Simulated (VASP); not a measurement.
Wanted: the native input for a VASP 6.6.1 run.

```yaml
Task: single point
Functional: PBE
Dispersion: D3(BJ)
Potentials_or_basis: VASP PAW PBE potentials, release 64 (Zn, S)
Cutoff: 400 eV
k_mesh: 2 × 3 × 1
Occupations: gaussian, width 0.05 eV
Spin: no spin polarisation
Dipole_correction: yes
Further_INCAR_settings: ALGO = Normal; EDIFF = 1e-06; NBANDS = 86; NELMDL = -8
```

The structure of ZnS lies in POSCAR:

```
ZnS
1.0
    7.5878855742      0.0000000000      0.0000000000
    0.0000000000      6.2354893669      0.0000000000
    0.0000000000      0.0000000000     24.7115677788
Zn S
8 8
Direct
    0.5000000000      0.9943873708      0.3237350245
    0.0000000000      0.9943873708      0.3237350245
    0.7500000000      0.4943873708      0.3680550350
    0.2500000000      0.4943873708      0.3680550350
    0.7560979523      0.9868642785      0.4598376732
    0.2407337892      0.9884450005      0.4597509626
    0.0003256622      0.4444918272      0.4832113330
    0.5007716535      0.4693329242      0.4993841956
    0.5000000000      0.6206126292      0.3237350245
    0.0000000000      0.6206126292      0.3237350245
    0.7500000000      0.1206126292      0.3680550350
    0.2500000000      0.1206126292      0.3680550350
    0.7485736608      0.6123067167      0.4584058075
    0.2526496120      0.6132582501      0.4593468183
   -0.0018861081      0.1015245890      0.5071244547
    0.4986098651      0.1015582814      0.5030514137
```

These files were run (other wordings do the same):

INCAR

```
  PREC = Accurate
  ENCUT = 400
  EDIFF = 1E-6
  ISMEAR = 0
  SIGMA = 0.05
  LREAL = False
  LASPH = True
  NELM = 120
  ALGO = Normal
  ISIF = 2
  LWAVE = False
  LCHARG = False
  LDIPOL = True
  IDIPOL = 3
  DIPOL = 0.5 0.5 0.412
  GGA = PE
  IVDW = 12
  NBANDS = 86
  GGA_COMPAT = False
  NELMDL = -8
```

KPOINTS

```
Automatic mesh
0
Gamma
  2 3 1
```

Potentials or basis: VASP PAW PBE potentials, release 64 (Zn, S).

Launch:

```sh
$ cat potpaw_PBE.64/Zn/POTCAR potpaw_PBE.64/S/POTCAR > POTCAR
$ mpirun -np 1 vasp_std > vasp.out
```

It gave:

```json
{
  "Largest force": "1.559 eV/Å",
  "Band gap on the k mesh": "1.57 eV",
  "Dispersion energy per atom": "-0.216 eV"
}
```

Run time: 19 min on 1 thread of Oxide Virtual Turin-like Processor (shared host), peak memory 0.71 GiB.
